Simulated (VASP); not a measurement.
# RaB (P-6m2) in VASP: notebook

RaB is run at these levels: PBE; tasks: single point.

Everything below comes from runs of VASP 6.6.1. Logs are shortened: lines on timing, memory, paths and dates and some standing lists are left out, and cuts for length are marked.

### 1 The cell of the first run

It takes space group P-6m2 (No. 187, hexagonal). Conventional cell: a = 4.319 Å, b = 4.319 Å, c = 3.862 Å, α = 90.00°, β = 90.00°, γ = 120.00°. Within 4.4 Å of Ra (site symmetry -6m2) lie 6 B at 3.15 Å and 8 Ra at 3.86 to 4.32 Å. Within 4.4 Å of B (site symmetry -6m2) lie 6 Ra at 3.15 Å and 8 B at 3.86 to 4.32 Å.

### 2 Single point, PBE (31.20 Å³/atom)

Contents of INCAR:

```
PREC = Accurate ; ENCUT = 500
EDIFF = 1E-6 ; ISMEAR = 0
SIGMA = 0.05 ; LREAL = F
LASPH = T ; NELM = 120
ALGO = Normal ; ISIF = 2
LWAVE = F ; LCHARG = F
GGA = PE ; NBANDS = 14
GGA_COMPAT = F
```

Contents of KPOINTS:

```
regular mesh
0
Gamma
  6 6 4
```

Contents of POSCAR:

```
RaB
1.0
    4.3189730249      0.0000000000      0.0000000000
   -2.1594865125      3.7403403578      0.0000000000
    0.0000000000      0.0000000000      3.8624469643
Ra B
1 1
Direct
    0.0000000000      0.0000000000      0.0000000000
    0.6666666667      0.3333333333      0.5000000000
```

Potentials or basis: VASP PAW PBE potentials, release 64 (Ra_sv, B).

Launch:

```
$ cat potpaw_PBE.64/Ra_sv/POTCAR potpaw_PBE.64/B/POTCAR > POTCAR
$ mpirun -np 1 vasp_std > vasp.out
```

OUTCAR:

```text
PREC = Accurate
   ENCUT = 500
   EDIFF = 1E-6
   ISMEAR = 0
   LREAL = F
   LASPH = T
   NELM = 120
   ISIF = 2
   GGA = PE

 ion  position               nearest neighbor table
   1  0.000  0.000  0.000-
   2  0.667  0.333  0.500-

  LATTYP: Found a hexagonal cell.
 ALAT       =     4.3189730249
 C/A-ratio  =     0.8942975430

  Lattice vectors:

 A1 = (   4.3189730249,   0.0000000000,   0.0000000000)
 A2 = (  -2.1594865125,   3.7403403578,   0.0000000000)
 A3 = (   0.0000000000,   0.0000000000,   3.8624469643)

Analysis of symmetry for initial positions (statically):
=====================================================================
 Subroutine PRICEL returns:
 Original cell was already a primitive cell.

 Routine SETGRP: Setting up the symmetry group for a
 hexagonal supercell.

 Subroutine GETGRP returns: Found 12 space group operations
 (whereof 12 operations were pure point group operations)
 out of a pool of 24 trial point group operations.

The static configuration has the point symmetry D_3h.

Analysis of symmetry for dynamics (positions and initial velocities):
=====================================================================
 Subroutine PRICEL returns:
 Original cell was already a primitive cell.

 Routine SETGRP: Setting up the symmetry group for a
 hexagonal supercell.

 Subroutine GETGRP returns: Found 12 space group operations
 (whereof 12 operations were pure point group operations)
 out of a pool of 24 trial point group operations.

The dynamic configuration has the point symmetry D_3h.

 Subroutine INISYM returns: Found 12 space group operations
 (whereof 12 operations are pure point group operations),
 and found     1 'primitive' translations

----------------------------------------------------------------------------------------

                                     Primitive cell

  volume of cell :      62.3956

  direct lattice vectors                    reciprocal lattice vectors
     4.318973025  0.000000000  0.000000000     0.231536524  0.133677674  0.000000000
    -2.159486513  3.740340358  0.000000000     0.000000000  0.267355349  0.000000000
     0.000000000  0.000000000  3.862446964     0.000000000  0.000000000  0.258903231

  length of vectors
     4.318973025  4.318973025  3.862446964     0.267355349  0.267355349  0.258903231

  position of ions in fractional coordinates (direct lattice)
     0.000000000  0.000000000  0.000000000
     0.666666667  0.333333333  0.500000000

  ion indices of the primitive-cell ions
   primitive index   ion index
                 1           1
                 2           2

----------------------------------------------------------------------------------------

 KPOINTS: regular mesh

Automatic generation of k-mesh.
 Grid dimensions read from file:
 generate k-points for:    6    6    4

 Generating k-lattice:

  Cartesian coordinates                     Fractional coordinates (reciprocal lattice)
     0.038589421  0.022279612  0.000000000     0.166666667 -0.000000000  0.000000000
     0.000000000  0.044559225  0.000000000     0.000000000  0.166666667  0.000000000
     0.000000000  0.000000000  0.064725808     0.000000000  0.000000000  0.250000000

  Length of vectors
     0.044559225  0.044559225  0.064725808

  Shift w.r.t. Gamma in fractional coordinates (k-lattice)
     0.000000000  0.000000000  0.000000000

 Subroutine IBZKPT returns following result:
 ===========================================

 Found     21 irreducible k-points:

 Following reciprocal coordinates:
            Coordinates               Weight
  0.000000  0.000000  0.000000      1.000000
  0.166667 -0.000000  0.000000      6.000000
  0.333333 -0.000000  0.000000      6.000000
  0.500000 -0.000000  0.000000      3.000000
  0.166667  0.166667  0.000000      6.000000
  0.333333  0.166667  0.000000     12.000000
[... 13 lines left out ...]
  0.333333  0.166667  0.500000     12.000000
  0.333333  0.333333  0.500000      2.000000
   k-points           NKPTS =     21   k-points in BZ     NKDIM =     21   number of bands    NBANDS=     14
   number of dos      NEDOS =    301   number of ions     NIONS =      2
   total plane-waves  NPLWV =  28672
   dimension x,y,z NGX =    32 NGY =   32 NGZ =   28
   dimension x,y,z NGXF=    64 NGYF=   64 NGZF=   56
   ions per type =               1   1
   NGX,Y,Z   is equivalent  to a cutoff of  12.32, 12.32, 12.05 a.u.
   NGXF,Y,Z  is equivalent  to a cutoff of  24.63, 24.63, 24.10 a.u.
 SYSTEM =  unknown system
   PREC   = accura    normal or accurate (medium, high low for compatibility)
   ISTART =      0    job   : 0-new  1-cont  2-samecut
   ICHARG =      2    charge: 1-file 2-atom 10-const
   ISPIN  =      1    spin polarized calculation?
   LNONCOLLINEAR =      F non collinear calculations
   LSORBIT =      F    spin-orbit coupling
   LASPH  =      T    aspherical Exc in radial PAW
   ENCUT  =  500.0 eV  36.75 Ry    6.06 a.u.   7.87  7.87  7.04*2*pi/ulx,y,z
   NELM   =    120;   NELMIN=  2; NELMDL= -5     # of ELM steps
   EDIFF  = 0.1E-05   stopping-criterion for ELM
   LREAL  =      F    real-space projection
   EDIFFG = 0.1E-04   stopping-criterion for IOM
   NSW    =      0    number of steps for IOM
   IBRION =     -1    ionic relax: 0-MD 1-quasi-New 2-CG
   NFREE  =      0    steps in history (QN), initial steepest desc. (CG)
   ISIF   =      2    stress and relaxation
   ISYM   =      2    0-nonsym 1-usesym 2-fastsym
   POTIM  = 0.5000    time-step for ionic-motion
   TEBEG  =    0.0;   TEEND  =   0.0 temperature during run
   PSTRESS=    0.0 pullay stress
   NELECT =      13.0000    total number of electrons
   NUPDOWN=      -1.0000    fix difference up-down
   EMIN   =  10.00;   EMAX   =-10.00  energy-range for DOS
[... 5 lines left out ...]
     AMIX     =   0.40;   BMIX     =  1.00
     AMIX_MAG =   1.60;   BMIX_MAG =  1.00
  volume/ion in A,a.u.               =      31.20       210.53
  Fermi-wavevector in a.u.,A,eV,Ry     =   0.970520  1.834017 12.815455  0.941909
  Thomas-Fermi vector in A             =   2.100662
   LORBIT       =      0    0 simple, 1 ext, 2 COOP (PROOUT), +10 PAW based schemes
   GGA     = PE    functional components
   LHFCALC =     F    Hartree Fock is set to
   AEXX    =    0.0000 exact exchange contribution
   IVDW    =     0    specifies the selected vdW correction
   LEPSILON=     F    determine dielectric tensor
   LRPA    =     F    only Hartree local field effects (RPA)
 non-spin polarized calculation
 Gauss-broadening in eV      SIGMA  =   0.05
  energy-cutoff  :      500.00
  volume of cell :       62.40
 maximum number of plane-waves:      1614
 NGX is ok and might be reduce to    32
   NGX = 15   NGY = 15   NGZ = 15

 number of electron      12.9999998 magnetization

 Free energy of the ion-electron system (eV)
  ---------------------------------------------------
  ext. energy  EPLUGINS =         0.00000000
  ---------------------------------------------------
  free energy    TOTEN  =        -5.38420591 eV

  energy without entropy =       -5.38234509  energy(sigma->0) =       -5.38327550

 E-fermi :   3.3451     XC(G=0):  -8.8870

 val. band max:        3.3354638411   @ k =   0.3333  -0.0000   0.5000
 cond. band min:       3.3599173253   @ k =   0.3333   0.3333   0.2500
 fundamental gap:      0.0244534843
 Fermi energy:         3.3450882578

 k-point     1 :       0.0000    0.0000    0.0000
  band No.  band energies     occupation
      1     -26.2361      2.00000
      2      -7.7322      2.00000
      3      -7.7322      2.00000
      4      -7.5349      2.00000
      5      -3.1084      2.00000
      6       3.4831      0.00010
      7       3.4831      0.00010
      8       4.4953      0.00000
      9       5.0297      0.00000
     10       6.1880      0.00000
     11       8.9028      0.00000
     12       8.9028      0.00000
     13      10.5903      0.00000
     14      10.5903      0.00000

 k-point     2 :       0.1667   -0.0000    0.0000
  band No.  band energies     occupation
      1     -26.2250      2.00000
      2      -8.0418      2.00000
      3      -7.7900      2.00000
      4      -7.5013      2.00000
      5      -2.6856      2.00000
      6       2.8053      2.00000
      7       3.7203      0.00000
      8       4.7365      0.00000
      9       4.8051      0.00000
     10       7.1952      0.00000
     11       8.2053      0.00000
     12       8.8884      0.00000
     13      10.3088      0.00000
     14      10.5376      0.00000

 k-point     3 :       0.3333   -0.0000    0.0000
  band No.  band energies     occupation
      1     -26.2027      2.00000
      2      -8.5524      2.00000
      3      -7.9015      2.00000
      4      -7.4327      2.00000
      5      -1.9427      2.00000
      6       2.1038      2.00000
      7       4.1672      0.00000
      8       4.2322      0.00000
      9       5.0102      0.00000
     10       7.5697      0.00000
     11       9.3086      0.00000
     12       9.3539      0.00000
     13       9.9335      0.00000
     14       9.9737      0.00000

 k-point     4 :       0.5000   -0.0000    0.0000
  band No.  band energies     occupation
      1     -26.1915      2.00000
      2      -8.7722      2.00000
      3      -7.9554      2.00000
      4      -7.3976      2.00000
      5      -1.6081      2.00000
      6       1.9154      2.00000
      7       4.0083      0.00000
      8       4.3662      0.00000
      9       4.7223      0.00000
     10       8.7156      0.00000
     11       9.5415      0.00000
     12       9.6974      0.00000
     13       9.7885      0.00000
     14      10.3654      0.00000

 k-point     5 :       0.1667    0.1667    0.0000
  band No.  band energies     occupation
      1     -26.2083      2.00000
      2      -8.3884      2.00000
      3      -7.9322      2.00000
      4      -7.4500      2.00000
      5      -2.0920      2.00000
      6       2.2815      2.00000
      7       3.9249      0.00000
      8       4.3596      0.00000
      9       5.1766      0.00000
     10       7.2388      0.00000
     11       8.8717      0.00000
[... 225 lines left out ...]
 k-point    19 :       0.1667    0.1667    0.5000
  band No.  band energies     occupation
      1     -26.1274      2.00000
      2      -8.9149      2.00000
      3      -8.0666      2.00000
      4      -7.7156      2.00000
      5      -1.6423      2.00000
      6       2.3221      2.00000
      7       2.7153      2.00000
      8       4.0149      0.00000
      9       5.6972      0.00000
     10       7.7373      0.00000
     11       8.5871      0.00000
     12       9.4878      0.00000
     13      10.6867      0.00000
     14      11.0748      0.00000

 k-point    20 :       0.3333    0.1667    0.5000
  band No.  band energies     occupation
      1     -26.1116      2.00000
      2      -8.7876      2.00000
      3      -8.2969      2.00000
      4      -7.8578      2.00000
      5      -2.0126      2.00000
      6       2.0766      2.00000
      7       2.7760      2.00000
      8       4.2168      0.00000
      9       6.3702      0.00000
     10       8.4822      0.00000
     11       9.7519      0.00000
     12      10.2896      0.00000
     13      11.2937      0.00000
     14      11.3134      0.00000

 k-point    21 :       0.3333    0.3333    0.5000
  band No.  band energies     occupation
      1     -26.1064      2.00000
      2      -8.7438      2.00000
      3      -8.1974      2.00000
      4      -8.0950      2.00000
      5      -2.0908      2.00000
      6       1.6082      2.00000
      7       3.1172      2.00000
      8       4.7305      0.00000
      9       6.8235      0.00000
     10       8.6537      0.00000
     11       9.3533      0.00000
     12       9.3944      0.00000
     13      11.2212      0.00000
     14      11.8073      0.00000

------------------------ aborting loop because EDIFF is reached ----------------------------------------

  FORCE on cell =-STRESS in cart. coord.  units (eV):
  Direction    XX          YY          ZZ          XY          YZ          ZX
  --------------------------------------------------------------------------------------
  -------------------------------------------------------------------------------------
  Total        0.0034737      0.0034737      0.0297472     -0.0000000     -0.0000000      0.0000000
  in kB        0.0891954      0.0891954      0.7638409     -0.0000000     -0.0000000      0.0000000
  external PRESSURE =       0.3140773 kB  Pullay stress =       0.0000000 kB

 VOLUME and BASIS-vectors are now :
 -----------------------------------------------------------------------------
  energy-cutoff  :      500.00
  volume of cell :       62.40
      direct lattice vectors                 reciprocal lattice vectors
     4.318973025  0.000000000  0.000000000     0.231536524  0.133677674  0.000000000
    -2.159486513  3.740340358  0.000000000     0.000000000  0.267355349  0.000000000
     0.000000000  0.000000000  3.862446964     0.000000000  0.000000000  0.258903231

 POSITION                                       TOTAL-FORCE (eV/Angst)
 -----------------------------------------------------------------------------------
      0.00000      0.00000      0.00000        -0.000000      0.000000      0.000000
      2.15949      1.24678      1.93122         0.000000      0.000000      0.000000
 -----------------------------------------------------------------------------------
    total drift:                               -0.000000      0.000000      0.000000

  FREE ENERGIE OF THE ION-ELECTRON SYSTEM (eV)
  ---------------------------------------------------
  free  energy   TOTEN  =        -5.3842059051 eV

  energy  without entropy=       -5.3823450897  energy(sigma->0) =       -5.38327550
```

Wall time 31 s (1 thread of Intel Xeon 8259CL, shared host); peak memory 0.19 GiB.

Results:

```
Free energy            : -5.3842 eV
Pressure               : 0.0 GPa
Band gap on the k mesh : zero (an odd number of electrons rules out a gap without spin polarisation)
```

Caveat: the k points lie up to 0.41 Å⁻¹ apart, too coarse for converged energies and pressures of a metal; spin-orbit coupling is left out, which moves the levels of the heavy elements; an odd number of electrons without spin polarisation forces a metal; a magnetic or distorted state may lie lower.

### 3 Single point, PBE (32.32 Å³/atom)

This run uses another cell than the first one, of 32.32 Å³/atom.

Contents of INCAR:

```
SYSTEM = RaB
PREC = Accurate
ENCUT = 500
EDIFF = 1E-6
ISMEAR = 0
SIGMA = 0.05
LREAL = .FALSE.
LASPH = .TRUE.
NELM = 120
ALGO = Normal
ISIF = 2
LWAVE = .FALSE.
LCHARG = .FALSE.
GGA = PE
NBANDS = 14
GGA_COMPAT = .FALSE.
```

Contents of KPOINTS:

```
regular mesh
0
G
  6 6 4
  0 0 0
```

Contents of POSCAR:

```
RaB
1.0
    4.3702854043      0.0000000000      0.0000000000
   -2.1851427022      3.7847781819      0.0000000000
    0.0000000000      0.0000000000      3.9083354992
Ra B
1 1
Direct
    0.0000000000      0.0000000000      0.0000000000
    0.6666666667      0.3333333333      0.5000000000
```

Potentials or basis: VASP PAW PBE potentials, release 64 (Ra_sv, B).

Launch:

```
$ cat potpaw_PBE.64/Ra_sv/POTCAR potpaw_PBE.64/B/POTCAR > POTCAR
$ mpirun -np 1 vasp_std > vasp.out
```

Run time: 30 s. Hardware: 1 thread of Intel Xeon 8259CL, shared host; peak memory 0.19 GiB.

It converged, with:

| Item | Value |
| --- | --- |
| Free energy | -5.3786 eV |
| Pressure | -0.8 GPa |
| Band gap on the k mesh | zero (an odd number of electrons rules out a gap without spin polarisation) |

Levels at points of the mesh, in eV from the Fermi level:
```
           k point  band 2  band 3  band 4  band 5  band 6  band 7  band 8  band 9  band 10  band 11
(0.00, 0.00, 0.00)  -11.14  -11.14  -10.96   -6.38    0.17    0.17    1.18    1.63     2.75     5.45
(0.50, 0.00, 0.00)  -12.08  -11.34  -10.84   -4.97   -1.43    0.68    0.98    1.39     5.26     6.09
(0.00, 0.00, 0.50)  -12.39  -10.98  -10.98   -4.34   -2.11    0.46    0.46    3.64     3.64     4.17
(0.50, 0.00, 0.50)  -12.10  -11.74  -11.15   -5.35   -0.81   -0.36   -0.21    3.29     5.15     7.27
```

Caveat: the k points lie up to 0.40 Å⁻¹ apart, too coarse for converged energies and pressures of a metal; spin-orbit coupling is left out, which moves the levels of the heavy elements; an odd number of electrons without spin polarisation forces a metal; a magnetic or distorted state may lie lower.

(Continued in part 2 of 2.)

The gap in the log of VASP goes by the Fermi energy; the results here count the filled bands.